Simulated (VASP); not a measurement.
VO2, 6 atoms in the cell. Symmetry: P4_2/mnm, No. 136, tetragonal system. The conventional cell has a = 4.446 Å, b = 4.446 Å, c = 3.003 Å, α = 90.00°, β = 90.00°, γ = 90.00°. V (site symmetry mmm) has 6 O at 1.88 to 1.96 Å within 2.5 Å. Within 2.6 Å of O (site symmetry m2m) lie 3 V at 1.88 to 1.96 Å and 1 O at 2.52 Å. 

| Quantity | Value |
| --- | --- |
| Program | VASP 6.6.1 |
| Task | single point |
| Functional | SVWN5 |
| Potentials or basis | VASP PAW PBE potentials, release 64 (V_sv, O) |
| Cutoff | 600 eV |
| k mesh | 6 × 6 × 9 |
| Occupations | fermi-dirac, width 0.05 eV |
| Spin | collinear spin, ferromagnetic start |
| Starting moments | [2.0, 2.0, 0.0, 0.0, 0.0, 0.0] μB |
| Dipole correction | no |
| Further INCAR settings | ALGO = Normal; EDIFF = 1e-06; NBANDS = 38 |

Potentials or basis: VASP PAW PBE potentials, release 64 (V_sv, O).

Command:

```console
$ cat potpaw_PBE.64/V_sv/POTCAR potpaw_PBE.64/O/POTCAR > POTCAR
$ mpirun -np 1 vasp_std > vasp.out
```

Hardware: 1 thread of Intel(R) Xeon(R) 6975P-C (Granite Rapids) (shared host).

Task: How long does it take, and how much memory?

Result: It took 110 s on 1 thread of Intel(R) Xeon(R) 6975P-C (Granite Rapids), with other jobs on the host, peak memory 0.29 GiB. Counts: scf iterations 20, k points 50.
